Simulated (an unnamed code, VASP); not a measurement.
# Zn: VASP beside the unnamed code

```
CELL_PARAMETERS angstrom
2.61701 0.00000 0.00000
-1.30850 2.26639 0.00000
0.00000 0.00000 8.18803
ATOMIC_POSITIONS crystal
Zn 0.00000 0.00000 0.50000
Zn 0.66667 0.33333 0.19103
Zn 0.66667 0.33333 0.80897
```

Alike in both runs: functional PBE; k mesh 18 × 18 × 4; occupations gaussian, width 0.1 eV; no spin polarisation.

The unnamed code relaxed the structure, and its values are those at the end. VASP's run is a single point on that final structure, the one shown.

```csv
,VASP,unnamed code
version,VASP 6.6.1,unnamed code
potentials or method,"VASP PAW PBE potentials, release 64 (Zn), cutoff 500 eV","scalar-relativistic, plane waves, PAW"
valence electrons in the cell,36,36
```

VASP gave:

- gap on the k mesh at the Fermi level (eV): none
- pressure (GPa): 0.2

Problem. Estimate the unnamed code's values.

Solution. gap on the k mesh at the Fermi level (eV): none; pressure (GPa): 0.0.

A gap of «none» marks a metal or a gap that the smearing closes.

How long it took:

- unnamed code: 40 s of wall time on 2 threads of an Arm Neoverse V1, started by `dft run input.yaml --threads 2 --pin off --max-ram 5120MiB --backend cpu --events-out ev --progress --plain --runs-dir out`.

Each run was timed once on a shared host, so it is rough. The unnamed code's time covers its whole relaxation, of 6 steps. The unnamed code was a development build.
